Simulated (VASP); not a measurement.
Wanted: the native input for a VASP 6.6.1 run.

```yaml
Task: single point
Functional: LDA
Potentials_or_basis: VASP PAW LDA potentials, release 64 (Fe)
Cutoff: 600 eV
k_mesh: 15 × 15 × 15
Occupations: fermi-dirac, width 0.1 eV
Spin: collinear spin, ferromagnetic start
Starting_moments: "[4.0] μB"
Dipole_correction: no
Further_INCAR_settings: ALGO = Normal; EDIFF = 1e-06; NBANDS = 14
```

The structure of Fe lies in POSCAR:

```
Fe
1.0
   -1.4201633300      1.4201633300      1.4201633300
    1.4201633300     -1.4201633300      1.4201633300
    1.4201633300      1.4201633300     -1.4201633300
Fe
1
Direct
    0.0000000000      0.0000000000      0.0000000000
```

The input as run:

INCAR

```
  PREC = Accurate
  ENCUT = 600
  EDIFF = 1E-6
  ISMEAR = -1
  SIGMA = 0.1
  LREAL = False
  LASPH = True
  NELM = 200
  ALGO = Normal
  ISIF = 2
  LWAVE = False
  LCHARG = True
  ISPIN = 2
  MAGMOM = 4
  LORBIT = 11
  LMAXMIX = 4
  GGA = CA
  LELF = True
  LVHAR = True
  NBANDS = 14
  GGA_COMPAT = False
```

KPOINTS

```
Automatic mesh
0
Gamma
  15 15 15
```

Potentials or basis: VASP PAW LDA potentials, release 64 (Fe).

The run is started by

```console
$ cat potpaw_LDA.64/Fe/POTCAR > POTCAR
$ mpirun -np 1 vasp_std > vasp.out
```

It gave:

* Pressure: -19.9 GPa
* Net moment: 2.13 μB per cell
* Site moments: Fe +2.10 μB
* Valence electrons inside the program's atomic spheres: Fe 7.26

Caveat: the cell stands under tension.

Wall time 34 s on 1 thread of Intel Xeon 8481C, with other jobs on the host, peak memory 0.15 GiB.
